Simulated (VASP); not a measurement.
# EuBe4 (Pm-3m) in VASP: further runs, part 2 of 2

VASP 6.6.1. Earlier steps stand in the parts before.

## Step 3: Single point, PBE, collinear spin, ferromagnetic start

The input, INCAR:

```
ALGO = Normal
EDIFF = 1E-6
ENCUT = 520
GGA = PE
ISIF = 2
ISMEAR = 0
ISPIN = 2
LASPH = T
LCHARG = F
LMAXMIX = 6
LORBIT = 11
LREAL = F
LWAVE = F
MAGMOM = 7 0 0 0 0
NBANDS = 24
NELM = 150
PREC = Accurate
SIGMA = 0.1
```

The input, KPOINTS:

```
k-points
0
Gamma
  4 4 4
```

The input, POSCAR:

```
EuBe4
1.0
    4.0944692230      0.0000000000      0.0000000000
    0.0000000000      4.0944692230      0.0000000000
    0.0000000000      0.0000000000      4.0944692230
Eu Be
1 4
Direct
    0.0000000000      0.0000000000      0.0000000000
    0.0000000000      0.5000000000      0.5000000000
    0.5000000000      0.0000000000      0.5000000000
    0.5000000000      0.5000000000      0.0000000000
    0.5000000000      0.5000000000      0.5000000000
```

Potentials or basis: VASP PAW PBE potentials, release 64 (Eu, Be).

On the command line:

```bash
> cat potpaw_PBE.64/Eu/POTCAR potpaw_PBE.64/Be/POTCAR > POTCAR
> mpirun -np 1 vasp_std > vasp.out
```

OUTCAR:

```text
EDIFF = 1E-6
   ENCUT = 520
   GGA = PE
   ISIF = 2
   ISMEAR = 0
   ISPIN = 2
   LASPH = T
   LORBIT = 11
   LREAL = F
   NELM = 150
   PREC = Accurate

 ion  position               nearest neighbor table
   1  0.000  0.000  0.000-   2 2.90   3 2.90   4 2.90   2 2.90   3 2.90   2 2.90   4 2.90   2 2.90
                             3 2.90   4 2.90   3 2.90   4 2.90
   2  0.000  0.500  0.500-   5 2.05   5 2.05   1 2.90   1 2.90   1 2.90   1 2.90
   3  0.500  0.000  0.500-   5 2.05   5 2.05   1 2.90   1 2.90   1 2.90   1 2.90
   4  0.500  0.500  0.000-   5 2.05   5 2.05   1 2.90   1 2.90   1 2.90   1 2.90
   5  0.500  0.500  0.500-   2 2.05   3 2.05   4 2.05   4 2.05   3 2.05   2 2.05

  LATTYP: Found a simple cubic cell.
 ALAT       =     4.0944692230

  Lattice vectors:

 A1 = (   4.0944692230,   0.0000000000,   0.0000000000)
 A2 = (   0.0000000000,   4.0944692230,   0.0000000000)
 A3 = (   0.0000000000,   0.0000000000,   4.0944692230)

Analysis of symmetry for initial positions (statically):
=====================================================================
 Subroutine PRICEL returns:
 Original cell was already a primitive cell.

 Routine SETGRP: Setting up the symmetry group for a
 simple cubic supercell.

 Subroutine GETGRP returns: Found 48 space group operations
 (whereof 48 operations were pure point group operations)
 out of a pool of 48 trial point group operations.

The static configuration has the point symmetry O_h .

Analysis of symmetry for dynamics (positions and initial velocities):
=====================================================================
 Subroutine PRICEL returns:
 Original cell was already a primitive cell.

 Routine SETGRP: Setting up the symmetry group for a
 simple cubic supercell.

 Subroutine GETGRP returns: Found 48 space group operations
 (whereof 48 operations were pure point group operations)
 out of a pool of 48 trial point group operations.

The dynamic configuration has the point symmetry O_h .

Analysis of structural, dynamic, and magnetic symmetry:
=====================================================================
 Subroutine PRICEL returns:
 Original cell was already a primitive cell.

 Routine SETGRP: Setting up the symmetry group for a
 simple cubic supercell.

 Subroutine GETGRP returns: Found 48 space group operations
 (whereof 48 operations were pure point group operations)
 out of a pool of 48 trial point group operations.

The overall configuration has the point symmetry O_h .

 Subroutine INISYM returns: Found 48 space group operations
 (whereof 48 operations are pure point group operations),
 and found     1 'primitive' translations

----------------------------------------------------------------------------------------

                                     Primitive cell

  volume of cell :      68.6425

  direct lattice vectors                    reciprocal lattice vectors
     4.094469223  0.000000000  0.000000000     0.244231901  0.000000000  0.000000000
     0.000000000  4.094469223  0.000000000     0.000000000  0.244231901  0.000000000
[... 77 lines left out ...]
   LREAL  =      F    real-space projection
   EDIFFG = 0.1E-04   stopping-criterion for IOM
   NSW    =      0    number of steps for IOM
   IBRION =     -1    ionic relax: 0-MD 1-quasi-New 2-CG
   NFREE  =      0    steps in history (QN), initial steepest desc. (CG)
   ISIF   =      2    stress and relaxation
   ISYM   =      2    0-nonsym 1-usesym 2-fastsym
   POTIM  = 0.5000    time-step for ionic-motion
   TEBEG  =    0.0;   TEEND  =   0.0 temperature during run
   PSTRESS=    0.0 pullay stress
   NELECT =      25.0000    total number of electrons
   NUPDOWN=      -1.0000    fix difference up-down
   EMIN   =  10.00;   EMAX   =-10.00  energy-range for DOS
   EFERMI =   0.00;   METHOD = LEGACY
   ISMEAR =     0;   SIGMA  =   0.10  broadening in eV -4-tet -1-fermi 0-gaus
   EFERMI_NEDOS =   21; number of points for ismear=-14 and -15
   IALGO  =     38    algorithm
   IMIX   =      4    mixing-type and parameters
     AMIX     =   0.40;   BMIX     =  1.00
     AMIX_MAG =   1.60;   BMIX_MAG =  1.00
  volume/ion in A,a.u.               =      13.73        92.64
  Fermi-wavevector in a.u.,A,eV,Ry     =   1.169115  2.209307 18.596849  1.366830
  Thomas-Fermi vector in A             =   2.305592
   LORBIT       =     11    0 simple, 1 ext, 2 COOP (PROOUT), +10 PAW based schemes
   GGA     = PE    functional components
   LHFCALC =     F    Hartree Fock is set to
   AEXX    =    0.0000 exact exchange contribution
   IVDW    =     0    specifies the selected vdW correction
   LEPSILON=     F    determine dielectric tensor
   LRPA    =     F    only Hartree local field effects (RPA)
 spin polarized calculation
 Gauss-broadening in eV      SIGMA  =   0.10
  energy-cutoff  :      520.00
  volume of cell :       68.64
 maximum number of plane-waves:      1856
   NGX = 15   NGY = 15   NGZ = 15

 number of electron      25.0000010 magnetization       7.0720851

 Free energy of the ion-electron system (eV)
  ---------------------------------------------------
  ext. energy  EPLUGINS =         0.00000000
  ---------------------------------------------------
  free energy    TOTEN  =       -24.91889836 eV

  energy without entropy =      -24.89429919  energy(sigma->0) =      -24.90659878

 E-fermi :   3.8581     XC(G=0): -10.1426

 val. band max:        3.8510290504   @ k =   0.2500   0.2500   0.0000
 cond. band min:       3.8658016455   @ k =   0.5000   0.2500   0.2500
 fundamental gap:      0.0147725950
 Fermi energy:         3.8580783812

 spin component 1

 k-point     1 :       0.0000    0.0000    0.0000
  band No.  band energies     occupation
      1     -36.9541      1.00000
      2     -15.6313      1.00000
      3     -15.6313      1.00000
      4     -15.6313      1.00000
      5      -3.9404      1.00000
      6       1.9423      1.00000
[... 259 lines left out ...]
     23      10.2098      0.00000
     24      10.2098      0.00000
 Fermi energy:         3.8580783812

 spin component 2

 k-point     1 :       0.0000    0.0000    0.0000
  band No.  band energies     occupation
      1     -33.9503      1.00000
      2     -13.4610      1.00000
      3     -13.4610      1.00000
      4     -13.4610      1.00000
      5      -3.7308      1.00000
      6       2.1170      1.00000
[... 259 lines left out ...]
     23      10.9008      0.00000
     24      10.9008      0.00000

------------------------ aborting loop because EDIFF is reached ----------------------------------------

  FORCE on cell =-STRESS in cart. coord.  units (eV):
  Direction    XX          YY          ZZ          XY          YZ          ZX
  --------------------------------------------------------------------------------------
  -------------------------------------------------------------------------------------
  Total       -0.0499710     -0.0499710     -0.0499710      0.0000000     -0.0000000      0.0000000
  in kB       -1.1663680     -1.1663680     -1.1663680      0.0000000     -0.0000000      0.0000000
  external PRESSURE =      -1.1663680 kB  Pullay stress =       0.0000000 kB

 VOLUME and BASIS-vectors are now :
 -----------------------------------------------------------------------------
  energy-cutoff  :      520.00
  volume of cell :       68.64
      direct lattice vectors                 reciprocal lattice vectors
     4.094469223  0.000000000  0.000000000     0.244231901  0.000000000  0.000000000
     0.000000000  4.094469223  0.000000000     0.000000000  0.244231901  0.000000000
     0.000000000  0.000000000  4.094469223     0.000000000  0.000000000  0.244231901

 POSITION                                       TOTAL-FORCE (eV/Angst)
 -----------------------------------------------------------------------------------
      0.00000      0.00000      0.00000         0.000000      0.000000      0.000000
      0.00000      2.04723      2.04723         0.000000      0.000000      0.000000
      2.04723      0.00000      2.04723         0.000000      0.000000      0.000000
      2.04723      2.04723      0.00000         0.000000      0.000000      0.000000
      2.04723      2.04723      2.04723         0.000000      0.000000      0.000000
 -----------------------------------------------------------------------------------
    total drift:                               -0.000000     -0.000000     -0.000000

  FREE ENERGIE OF THE ION-ELECTRON SYSTEM (eV)
  ---------------------------------------------------
  free  energy   TOTEN  =       -24.9188983629 eV

  energy  without entropy=      -24.8942991919  energy(sigma->0) =      -24.90659878

 total charge

# of ion       s       p       d       f       tot
--------------------------------------------------
    1        2.050   5.737   0.547   6.440  14.775
    2        0.433   0.523   0.000   0.000   0.956
    3        0.433   0.523   0.000   0.000   0.956
    4        0.433   0.523   0.000   0.000   0.956
    5        0.442   0.812   0.000   0.000   1.254
--------------------------------------------------
tot          3.791   8.119   0.547   6.440  18.897

 magnetization (x)

# of ion       s       p       d       f       tot
--------------------------------------------------
    1       -0.010  -0.087   0.144   6.413   6.459
    2        0.001   0.031   0.000   0.000   0.031
    3        0.001   0.031   0.000   0.000   0.031
    4        0.001   0.031   0.000   0.000   0.031
    5       -0.011  -0.053   0.000   0.000  -0.064
--------------------------------------------------
tot         -0.020  -0.048   0.144   6.413   6.489
```

OSZICAR:

```text
N       E                     dE             d eps       ncg     rms          rms(c)
DAV:   1     0.126329989364E+03    0.12633E+03   -0.93408E+03  1360   0.379E+03
DAV:   2    -0.493890860611E+01   -0.13127E+03   -0.11616E+03  1464   0.342E+02
DAV:   3    -0.220304676697E+02   -0.17092E+02   -0.16676E+02  1448   0.931E+01
[... 25 lines left out ...]
DAV:  29    -0.249188810053E+02   -0.18804E-03   -0.18258E-04  1344   0.140E-01    0.999E-01
DAV:  30    -0.249188803545E+02    0.65079E-06   -0.35662E-05  1768   0.758E-02    0.613E-01
DAV:  31    -0.249188901493E+02   -0.97948E-05   -0.33155E-06  1040   0.283E-02    0.402E-01
DAV:  32    -0.249188959777E+02   -0.58284E-05   -0.36922E-06  1192   0.345E-02    0.179E-01
DAV:  33    -0.249188982603E+02   -0.22825E-05   -0.23910E-06   968   0.324E-02    0.218E-02
DAV:  34    -0.249188983629E+02   -0.10259E-06   -0.94285E-07   808   0.848E-03
   1 F= -.24918898E+02 E0= -.24906599E+02  d E =-.245992E-01  mag=     7.0718
```

stdout:

```text
POSCAR found type information on POSCAR EuBe
 POSCAR found :  2 types and       5 ions
 scaLAPACK will be used
 LDA part: xc-table for (Slater+PW92), standard interpolation
 POSCAR, INCAR and KPOINTS ok, starting setup
 FFT: planning ... GRIDC
 FFT: planning ... GRID_SOFT
 FFT: planning ... GRID
 WAVECAR not read
 entering main loop
```

It took 2.8 min on 1 thread of Oxide Virtual Turin-like, shared host; peak memory 0.17 GiB.

Results:

| Property | Result |
| --- | --- |
| Free energy | -24.9189 eV |
| Pressure | -0.1 GPa |
| Net moment | 7.07 μB per cell |
| Site moments | Eu +6.46; Be +0.03, -0.06 μB |
| Valence electrons inside the program's atomic spheres | Eu 14.78; Be 0.96, 1.25 |

Caveat: the k points lie up to 0.38 Å⁻¹ apart; spin-orbit coupling is left out, which moves the levels of the heavy elements; without U or exact exchange the f levels are misplaced, which can close gaps and shift moments and volumes.
